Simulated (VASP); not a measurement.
# FeB2 (P6/mmm) in VASP: further runs

The runs below take FeB2 through single point, relaxation of cell and atoms, with LDA.

Program: VASP 6.6.1. These are calculated values, not measurements. Logs are shortened: lines on timing, memory, paths and dates and some standing lists are left out, and cuts for length are marked.

### 1 The cell of the first run

It takes space group P6/mmm (No. 191, hexagonal). The conventional cell has a = 3.029 Å, b = 3.029 Å, c = 2.553 Å, α = 90.00°, β = 90.00°, γ = 120.00°. Fe (site symmetry 6/mmm) has 12 B at 2.16 Å and 2 Fe at 2.55 Å within 2.9 Å. Within 2.3 Å of B (site symmetry -6m2) lie 3 B at 1.75 Å and 6 Fe at 2.16 Å.

### 2 Single point, LDA

File INCAR:

```
SYSTEM = FeB2
  ALGO = Normal
  EDIFF = 1E-7
  ENCUT = 520
  ISIF = 2
  ISMEAR = 0
  LASPH = .True.
  LCHARG = .False.
  LREAL = .False.
  LWAVE = .False.
  NBANDS = 14
  NELM = 80
  PREC = Accurate
  SIGMA = 0.2
```

File KPOINTS:

```
k-points
0
Gamma
  18 18 16
  0 0 0
```

File POSCAR:

```
FeB2
1.0
    3.0285529700      0.0000000000      0.0000000000
   -1.5142764850      2.6228038087      0.0000000000
    0.0000000000      0.0000000000      2.5531647469
Fe B
1 2
Direct
    0.0000000000      0.0000000000      0.0000000000
    0.3333333333      0.6666666667      0.5000000000
    0.6666666667      0.3333333333      0.5000000000
```

Potentials or basis: VASP PAW LDA potentials, release 64 (Fe, B).

The run is started by

```console
> cat potpaw_LDA.64/Fe/POTCAR potpaw_LDA.64/B/POTCAR > POTCAR
> mpirun -np 1 vasp_std > vasp.out
```

OUTCAR:

```text
SYSTEM = FeB2
   EDIFF = 1E-7
   ENCUT = 520
   ISIF = 2
   ISMEAR = 0
   LASPH = .True.
   LREAL = .False.
   NELM = 80
   PREC = Accurate

 ion  position               nearest neighbor table
   1  0.000  0.000  0.000-   2 2.16   3 2.16   2 2.16   3 2.16   2 2.16   2 2.16   3 2.16   3 2.16
                             3 2.16   3 2.16   2 2.16   2 2.16
   2  0.333  0.667  0.500-   3 1.75   3 1.75   3 1.75   1 2.16   1 2.16   1 2.16   1 2.16   1 2.16
                             1 2.16
   3  0.667  0.333  0.500-   2 1.75   2 1.75   2 1.75   1 2.16   1 2.16   1 2.16   1 2.16   1 2.16
                             1 2.16

  LATTYP: Found a hexagonal cell.
 ALAT       =     3.0285529700
 C/A-ratio  =     0.8430312338

  Lattice vectors:

 A1 = (   3.0285529700,   0.0000000000,   0.0000000000)
 A2 = (  -1.5142764850,   2.6228038087,   0.0000000000)
 A3 = (   0.0000000000,   0.0000000000,   2.5531647469)

Analysis of symmetry for initial positions (statically):
=====================================================================
 Subroutine PRICEL returns:
 Original cell was already a primitive cell.

 Routine SETGRP: Setting up the symmetry group for a
 hexagonal supercell.

 Subroutine GETGRP returns: Found 24 space group operations
 (whereof 24 operations were pure point group operations)
 out of a pool of 24 trial point group operations.

The static configuration has the point symmetry D_6h.

Analysis of symmetry for dynamics (positions and initial velocities):
=====================================================================
 Subroutine PRICEL returns:
 Original cell was already a primitive cell.

 Routine SETGRP: Setting up the symmetry group for a
 hexagonal supercell.

 Subroutine GETGRP returns: Found 24 space group operations
 (whereof 24 operations were pure point group operations)
 out of a pool of 24 trial point group operations.

The dynamic configuration has the point symmetry D_6h.

 Subroutine INISYM returns: Found 24 space group operations
 (whereof 24 operations are pure point group operations),
 and found     1 'primitive' translations

----------------------------------------------------------------------------------------

                                     Primitive cell

  volume of cell :      20.2806

  direct lattice vectors                    reciprocal lattice vectors
     3.028552970  0.000000000  0.000000000     0.330190692  0.190635685  0.000000000
    -1.514276485  2.622803809  0.000000000     0.000000000  0.381271369  0.000000000
     0.000000000  0.000000000  2.553164747     0.000000000  0.000000000  0.391670769

  length of vectors
     3.028552970  3.028552970  2.553164747     0.381271369  0.381271369  0.391670769

  position of ions in fractional coordinates (direct lattice)
     0.000000000  0.000000000  0.000000000
     0.333333333  0.666666667  0.500000000
     0.666666667  0.333333333  0.500000000

  ion indices of the primitive-cell ions
   primitive index   ion index
                 1           1
                 2           2
                 3           3

----------------------------------------------------------------------------------------

 KPOINTS: k-points

Automatic generation of k-mesh.
 Grid dimensions read from file:
 generate k-points for:   18   18   16

 Generating k-lattice:

  Cartesian coordinates                     Fractional coordinates (reciprocal lattice)
     0.018343927  0.010590871  0.000000000     0.055555556 -0.000000000  0.000000000
     0.000000000  0.021181743  0.000000000     0.000000000  0.055555556  0.000000000
     0.000000000  0.000000000  0.024479423     0.000000000  0.000000000  0.062500000

  Length of vectors
     0.021181743  0.021181743  0.024479423

  Shift w.r.t. Gamma in fractional coordinates (k-lattice)
     0.000000000  0.000000000  0.000000000

 Subroutine IBZKPT returns following result:
 ===========================================

 Found    333 irreducible k-points:

 Following reciprocal coordinates:
            Coordinates               Weight
  0.000000  0.000000  0.000000      1.000000
  0.055556  0.000000  0.000000      6.000000
  0.111111  0.000000  0.000000      6.000000
  0.166667  0.000000  0.000000      6.000000
  0.222222  0.000000  0.000000      6.000000
  0.277778  0.000000  0.000000      6.000000
[... 16 lines left out ...]
  0.333333  0.111111  0.000000     12.000000
  0.388889  0.111111  0.000000     12.000000
 [... further k-points ...]
   k-points           NKPTS =    333   k-points in BZ     NKDIM =    333   number of bands    NBANDS=     14
   number of dos      NEDOS =    301   number of ions     NIONS =      3
   total plane-waves  NPLWV =  11520
   dimension x,y,z NGX =    24 NGY =   24 NGZ =   20
   dimension x,y,z NGXF=    48 NGYF=   48 NGZF=   40
   ions per type =               1   2
   NGX,Y,Z   is equivalent  to a cutoff of  13.17, 13.17, 13.02 a.u.
   NGXF,Y,Z  is equivalent  to a cutoff of  26.35, 26.35, 26.05 a.u.
 SYSTEM =  FeB2
   PREC   = accura    normal or accurate (medium, high low for compatibility)
   ISTART =      0    job   : 0-new  1-cont  2-samecut
   ICHARG =      2    charge: 1-file 2-atom 10-const
   ISPIN  =      1    spin polarized calculation?
   LNONCOLLINEAR =      F non collinear calculations
   LSORBIT =      F    spin-orbit coupling
   LASPH  =      T    aspherical Exc in radial PAW
   ENCUT  =  520.0 eV  38.22 Ry    6.18 a.u.   5.63  5.63  4.75*2*pi/ulx,y,z
   NELM   =     80;   NELMIN=  2; NELMDL= -5     # of ELM steps
   EDIFF  = 0.1E-06   stopping-criterion for ELM
   LREAL  =      F    real-space projection
   EDIFFG = 0.1E-05   stopping-criterion for IOM
   NSW    =      0    number of steps for IOM
   IBRION =     -1    ionic relax: 0-MD 1-quasi-New 2-CG
   NFREE  =      0    steps in history (QN), initial steepest desc. (CG)
   ISIF   =      2    stress and relaxation
   ISYM   =      2    0-nonsym 1-usesym 2-fastsym
   POTIM  = 0.5000    time-step for ionic-motion
   TEBEG  =    0.0;   TEEND  =   0.0 temperature during run
   PSTRESS=    0.0 pullay stress
   NELECT =      14.0000    total number of electrons
   NUPDOWN=      -1.0000    fix difference up-down
   EMIN   =  10.00;   EMAX   =-10.00  energy-range for DOS
   EFERMI =   0.00;   METHOD = LEGACY
   ISMEAR =     0;   SIGMA  =   0.20  broadening in eV -4-tet -1-fermi 0-gaus
   EFERMI_NEDOS =   21; number of points for ismear=-14 and -15
   IALGO  =     38    algorithm
   IMIX   =      4    mixing-type and parameters
     AMIX     =   0.40;   BMIX     =  1.00
     AMIX_MAG =   1.60;   BMIX_MAG =  1.00
  volume/ion in A,a.u.               =       6.76        45.62
  Fermi-wavevector in a.u.,A,eV,Ry     =   1.446852  2.734155 28.482190  2.093382
  Thomas-Fermi vector in A             =   2.564874
   LORBIT       =      0    0 simple, 1 ext, 2 COOP (PROOUT), +10 PAW based schemes
   GGA     = CA    functional components
   LHFCALC =     F    Hartree Fock is set to
   AEXX    =    0.0000 exact exchange contribution
   IVDW    =     0    specifies the selected vdW correction
   LEPSILON=     F    determine dielectric tensor
   LRPA    =     F    only Hartree local field effects (RPA)
 non-spin polarized calculation
 Gauss-broadening in eV      SIGMA  =   0.20
  energy-cutoff  :      520.00
  volume of cell :       20.28
 maximum number of plane-waves:       561
 NGX is ok and might be reduce to    24
   NGX = 11   NGY = 11   NGZ =  9

 number of electron      13.9999998 magnetization

 Free energy of the ion-electron system (eV)
  ---------------------------------------------------
  ext. energy  EPLUGINS =         0.00000000
  ---------------------------------------------------
  free energy    TOTEN  =       -24.69476884 eV

  energy without entropy =      -24.65280049  energy(sigma->0) =      -24.67378467

 E-fermi :   9.7341     XC(G=0): -13.8491

 val. band max:        9.7329190543   @ k =   0.3889   0.1111   0.1875
 cond. band min:       9.7423998735   @ k =   0.3333   0.2222   0.1875
 fundamental gap:      0.0094808192
 Fermi energy:         9.7340880399

 k-point     1 :       0.0000    0.0000    0.0000
  band No.  band energies     occupation
      1      -6.1569      2.00000
      2       4.1898      2.00000
      3       4.1898      2.00000
      4       5.7275      2.00000
      5       8.6899      2.00000
      6       8.6899      2.00000
      7      10.0007      0.05942
      8      12.4054      0.00000
      9      12.4054      0.00000
     10      13.1856      0.00000
     11      13.1856      0.00000
     12      14.9354      0.00000
     13      20.7686      0.00000
     14      22.1284      0.00000

 k-point     2 :       0.0556    0.0000    0.0000
  band No.  band energies     occupation
      1      -6.0994      2.00000
      2       4.0634      2.00000
      3       4.1969      2.00000
      4       5.7219      2.00000
      5       8.4956      2.00000
      6       8.6841      2.00000
      7      10.2601      0.00020
      8      11.7703      0.00000
      9      11.7954      0.00000
     10      13.8089      0.00000
     11      13.9118      0.00000
     12      15.1030      0.00000
     13      20.6281      0.00000
     14      22.1164      0.00000

 k-point     3 :       0.1111    0.0000    0.0000
  band No.  band energies     occupation
      1      -5.9280      2.00000
      2       3.6970      2.00000
      3       4.2171      2.00000
      4       5.7063      2.00000
      5       8.1284      2.00000
      6       8.6675      2.00000
      7      10.8197      0.00000
      8      10.9408      0.00000
      9      11.0245      0.00000
     10      14.5091      0.00000
     11      15.0302      0.00000
     12      15.6807      0.00000
     13      20.2406      0.00000
     14      22.0823      0.00000

 k-point     4 :       0.1667    0.0000    0.0000
  band No.  band energies     occupation
      1      -5.6449      2.00000
      2       3.1274      2.00000
      3       4.2463      2.00000
      4       5.6765      2.00000
      5       7.7633      2.00000
      6       8.6420      2.00000
      7      10.2227      0.00055
      8      10.3498      0.00001
      9      11.4956      0.00000
     10      14.9802      0.00000
     11      16.2797      0.00000
     12      16.6171      0.00000
     13      19.6836      0.00000
     14      22.0338      0.00000

 k-point     5 :       0.2222    0.0000    0.0000
  band No.  band energies     occupation
      1      -5.2543      2.00000
      2       2.4065      2.00000
      3       4.2795      2.00000
      4       5.6202      2.00000
      5       7.4456      2.00000
      6       8.6110      2.00000
      7       9.6663      1.36826
      8       9.7885      0.70035
      9      12.2279      0.00000
     10      15.3469      0.00000
     11      17.6349      0.00000
[... 276 lines left out ...]
 k-point    22 :       0.2778    0.1111    0.0000
  band No.  band energies     occupation
      1      -4.0151      2.00000
      2       0.7847      2.00000
      3       3.3495      2.00000
      4       6.0815      2.00000
      5       7.0187      2.00000
      6       8.4177      2.00000
      7       8.9434      2.00000
      8       9.0147      2.00000
      9      13.9739      0.00000
     10      16.4275      0.00000
     11      17.6429      0.00000
     12      18.7710      0.00000
     13      21.4131      0.00000
     14      22.1588      0.00000

 k-point    23 :       0.3333    0.1111    0.0000
  band No.  band energies     occupation
      1      -3.3459      2.00000
      2      -0.0773      2.00000
      3       3.1818      2.00000
      4       6.1703      2.00000
      5       6.9116      2.00000
      6       8.3643      2.00000
      7       8.7373      2.00000
      8       8.8989      2.00000
      9      14.6801      0.00000
     10      16.5608      0.00000
     11      17.0821      0.00000
     12      19.5489      0.00000
     13      22.0463      0.00000
     14      23.0335      0.00000

 k-point    24 :       0.3889    0.1111    0.0000
  band No.  band energies     occupation
      1      -2.6023      2.00000
      2      -0.9471      2.00000
      3       3.0765      2.00000
      4       6.2255      2.00000
      5       6.8496      2.00000
      6       8.3286      2.00000
      7       8.6077      2.00000
      8       8.8513      2.00000
      9      15.3364      0.00000
     10      16.5356      0.00000
     11      16.6404      0.00000
     12      19.9659      0.00000
     13      22.5828      0.00000
     14      23.9219      0.00000

 [... further k-points ...]

------------------------ aborting loop because EDIFF is reached ----------------------------------------

  FORCE on cell =-STRESS in cart. coord.  units (eV):
  Direction    XX          YY          ZZ          XY          YZ          ZX
  --------------------------------------------------------------------------------------
  -------------------------------------------------------------------------------------
  Total        0.4628357      0.4628357      0.4566596      0.0000000     -0.0000000      0.0000000
  in kB       36.5643285     36.5643285     36.0764118      0.0000000     -0.0000000      0.0000000
  external PRESSURE =      36.4016896 kB  Pullay stress =       0.0000000 kB

 VOLUME and BASIS-vectors are now :
 -----------------------------------------------------------------------------
  energy-cutoff  :      520.00
  volume of cell :       20.28
      direct lattice vectors                 reciprocal lattice vectors
     3.028552970  0.000000000  0.000000000     0.330190692  0.190635685  0.000000000
    -1.514276485  2.622803809  0.000000000     0.000000000  0.381271369  0.000000000
     0.000000000  0.000000000  2.553164747     0.000000000  0.000000000  0.391670769

 POSITION                                       TOTAL-FORCE (eV/Angst)
 -----------------------------------------------------------------------------------
      0.00000      0.00000      0.00000        -0.000000      0.000000      0.000000
     -0.00000      1.74854      1.27658         0.000000     -0.000000      0.000000
      1.51428      0.87427      1.27658        -0.000000      0.000000      0.000000
 -----------------------------------------------------------------------------------
    total drift:                               -0.000000      0.000000      0.000000

  FREE ENERGIE OF THE ION-ELECTRON SYSTEM (eV)
  ---------------------------------------------------
  free  energy   TOTEN  =       -24.6947688418 eV

  energy  without entropy=      -24.6528004939  energy(sigma->0) =      -24.67378467
```

Run time: 1.8 min. Hardware: 1 thread of Intel Xeon 8259CL, shared host; peak memory 0.2 GiB.

What came out:

| Property | Result |
| --- | --- |
| Free energy | -24.6948 eV |
| Pressure | 3.6 GPa |
| Band gap on the k mesh | zero (bands 7 and 8 overlap by 2.46 eV) |

Caveat: the cell stands under pressure; the run has no spin polarisation. Spin polarisation is off, so any magnetic state and its effect on volume and gap are missing.

### 3 Relaxation of cell and atoms, LDA, target pressure 2 GPa, at which the enthalpy is minimised

This run uses another cell than the first one, of 6.80 Å³/atom.

File INCAR:

```
PREC = Accurate
ENCUT = 600
EDIFF = 1E-6
ISMEAR = 0
SIGMA = 0.2
LREAL = False
LASPH = True
NELM = 100
ALGO = Normal
ISIF = 3
LWAVE = False
LCHARG = False
IBRION = 2
NSW = 80
EDIFFG = -0.001
PSTRESS = 20.0
```

File KPOINTS:

```
Automatic mesh
0
Gamma
  18 18 16
```

File POSCAR:

```
FeB2
1.0
    3.0321564543      0.0000000000      0.0000000000
   -1.5160782272      2.6259245177      0.0000000000
    0.0000000000      0.0000000000      2.5626696461
Fe B
1 2
Direct
    0.0000000000      0.0000000000      0.0000000000
    0.3333333333      0.6666666667      0.5000000000
    0.6666666667      0.3333333333      0.5000000000
```

Potentials or basis: VASP PAW LDA potentials, release 64 (Fe, B).

The run is started by

```console
> cat potpaw_LDA.64/Fe/POTCAR potpaw_LDA.64/B/POTCAR > POTCAR
> mpirun -np 1 vasp_std > vasp.out
```

Wall time 3.9 min (1 thread of Intel Xeon 8259CL, shared host); peak memory 0.22 GiB.

The run converged. Its results:

```
Free energy                                                : -24.6982 eV
Relaxed volume                                             : 6.79 Å³/atom
Relaxed cell                                               : a = 3.031 Å, b = 3.031 Å, c = 2.560 Å, α = 90.00°, β = 90.00°, γ = 120.00°
Space group after relaxing (to 0.1 Å)                      : P6/mmm (No. 191)
Energy change on relaxing (the run minimises the enthalpy) : +0.1 meV/atom
Ionic steps                                                : 7
Pressure after relaxing                                    : 2.0 GPa
Band gap on the k mesh                                     : zero (bands 7 and 8 overlap by 2.42 eV)
```

The path:
| step | energy change (eV) | largest force (eV/Å) | pressure (GPa) | volume (Å³) |
| --- | --- | --- | --- | --- |
| 1 | 0.0000 | 0.0000 | 1.52 | 20.40 |
| 2 | 0.0008 | 0.0000 | 2.55 | 20.34 |
| 3 | 0.0003 | 0.0000 | 2.00 | 20.38 |
| 4 | 0.0003 | 0.0000 | 1.66 | 20.38 |
| 5 | 0.0004 | 0.0000 | 1.99 | 20.37 |
| 6 | 0.0003 | 0.0000 | 2.28 | 20.37 |
| 7 | 0.0003 | 0.0000 | 2.01 | 20.37 |

Final structure:
```xyz
3
Lattice="3.0313 0.0000 0.0000 -1.5156 2.6251 0.0000 0.0000 0.0000 2.5604" Properties=species:S:1:pos:R:3 pbc="T T T"
Fe    0.0000    0.0000    0.0000
B     0.0000    1.7501    1.2802
B     1.5156    0.8750    1.2802
```

Levels at points of the mesh, in eV from the Fermi level:
```
           k point  band 3  band 4  band 5  band 6  band 7  band 8  band 9  band 10  band 11
(0.00, 0.00, 0.00)   -5.50   -3.97   -1.04   -1.04    0.23    2.66    2.66     3.47     3.47
(0.50, 0.00, 0.00)   -5.33   -4.51   -2.99   -1.23   -1.12   -0.82    5.84     6.29     6.43
(0.00, 0.00, 0.50)   -3.70   -3.70   -2.13   -2.13   -1.36   -1.36    0.62     4.62     9.71
(0.50, 0.00, 0.50)   -6.72   -5.82   -5.72   -0.71   -0.21    2.05    2.51     2.94     5.45
```

Caveat: the cell is relaxed towards a set pressure, so the run minimises the enthalpy, not the energy; the run has no spin polarisation.
